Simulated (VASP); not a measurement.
Set up this calculation in VASP 6.6.1, as the native input.

| Item | Value |
| --- | --- |
| Task | relaxation of the atoms |
| Functional | PBE |
| Potentials or basis | VASP PAW PBE potentials, release 64 (Al, Cl) |
| Cutoff | 520 eV |
| k mesh | 6 × 6 × 1 |
| Occupations | gaussian, width 0.1 eV |
| Spin | no spin polarisation |
| Dipole correction | yes |
| Atoms held fixed (from 0) | [0, 1, 2, 3, 4, 5, 6, 7, 8, 9, 10, 11] |
| Further INCAR settings | ALGO = Normal; EDIFF = 1e-06; IBRION = 2; EDIFFG = -0.025; NSW = 36 |
| Atoms held along some axes (from 0) | atom 12 along a and b |

The structure of Al12Cl lies in POSCAR:

```
Al12Cl
1.0
    5.7135165838      0.0000000000      0.0000000000
   -2.8567582919      4.9480505065      0.0000000000
    0.0000000000      0.0000000000     20.1013781901
Al Cl
12 1
Selective dynamics
Direct
    0.3333333333      0.1666666667      0.1989913310  F F F
    0.3333333333      0.6666666667      0.1989913310  F F F
    0.8333333333      0.1666666667      0.1989913310  F F F
    0.8333333333      0.6666666667      0.1989913310  F F F
    0.1666666667      0.3333333333      0.3134471574  F F F
    0.1666666667      0.8333333333      0.3134471574  F F F
    0.6666666667      0.3333333333      0.3134471574  F F F
    0.6666666667      0.8333333333      0.3134471574  F F F
    0.0000000000      0.0000000000      0.4278999235  F F F
    0.0000000000      0.5000000000      0.4278999235  F F F
    0.5000000000      0.0000000000      0.4278999235  F F F
    0.5000000000      0.5000000000      0.4278999235  F F F
    0.3333333333      0.1666666667      0.5096133065  F F T
```

These files were run (other wordings do the same):

INCAR

```
ALGO = Normal
DIPOL = 0.5 0.5 0.329
EDIFF = 1E-6
EDIFFG = -0.025
ENCUT = 520
GGA = PE
IBRION = 2
IDIPOL = 3
ISIF = 2
ISMEAR = 0
LASPH = True
LCHARG = False
LDIPOL = True
LREAL = False
LWAVE = False
NELM = 80
NSW = 36
PREC = Accurate
SIGMA = 0.1
```

KPOINTS

```
k-points
0
Gamma
  6 6 1
```

Potentials or basis: VASP PAW PBE potentials, release 64 (Al, Cl).

Launch:

```sh
$ cat potpaw_PBE.64/Al/POTCAR potpaw_PBE.64/Cl/POTCAR > POTCAR
$ mpirun -np 1 vasp_std > vasp.out
```

Results of the run:

| Quantity | Value |
| --- | --- |
| Energy gained by relaxing | 35.9 meV/atom |
| Ionic steps | 5 |
| Band gap on the k mesh | zero (an odd number of electrons rules out a gap without spin polarisation) |

It took 20 min on 1 thread of Intel(R) Xeon(R) Processor (Emerald Rapids), with other jobs on the host, peak memory 0.67 GiB.
